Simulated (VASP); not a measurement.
A run of VASP 6.6.1 is set up as follows.

Contents of INCAR:

```
  ALGO = Normal
  EDIFF = 1E-6
  ENCUT = 500
  GGA = PS
  GGA_COMPAT = False
  ISIF = 2
  ISMEAR = 0
  LASPH = True
  LCHARG = False
  LREAL = False
  LWAVE = False
  NBANDS = 19
  NELM = 120
  PREC = Accurate
  SIGMA = 0.01
```

KPOINTS

```
k-points
0
Gamma
  4 4 4
```

Contents of POSCAR:

```
ZrS2
1.0
    1.8394582235      1.0620117005      5.9893517699
   -1.8394582235      1.0620117005      5.9893517699
    0.0000000000     -2.1240234010      5.9893517699
Zr S
1 2
Direct
    0.0000000000      0.0000000000      0.0000000000
    0.2532313292      0.2532313292      0.2532313292
    0.7467686708      0.7467686708      0.7467686708
```

Potentials or basis: VASP PAW PBE potentials, release 64 (Zr_sv, S).

The run is started by

```bash
$ cat potpaw_PBE.64/Zr_sv/POTCAR potpaw_PBE.64/S/POTCAR > POTCAR
$ mpirun -np 1 vasp_std > vasp.out
```

Q: Estimate the pressure.

A: -1.5 GPa.

Q: What does it give for the band gap on the k mesh?

A: 0.75 eV (least direct gap 1.49 eV).

Stress tensor (GPa, compression positive):
```
-1.75  0.00  0.00
 0.00 -1.75  0.00
 0.00  0.00 -0.84
```

Caveat: the k points lie up to 0.50 Å⁻¹ apart; the PAW data sets were made with another functional, which shifts forces and pressure a little. A k mesh can miss the band edges.

The PBEsol single point behind this (3 atoms in its input) needed 37 s of wall time on one MPI rank of Intel Xeon Platinum 8259CL (Skylake/Cascade Lake). The host was shared with other jobs, which can slow a run.
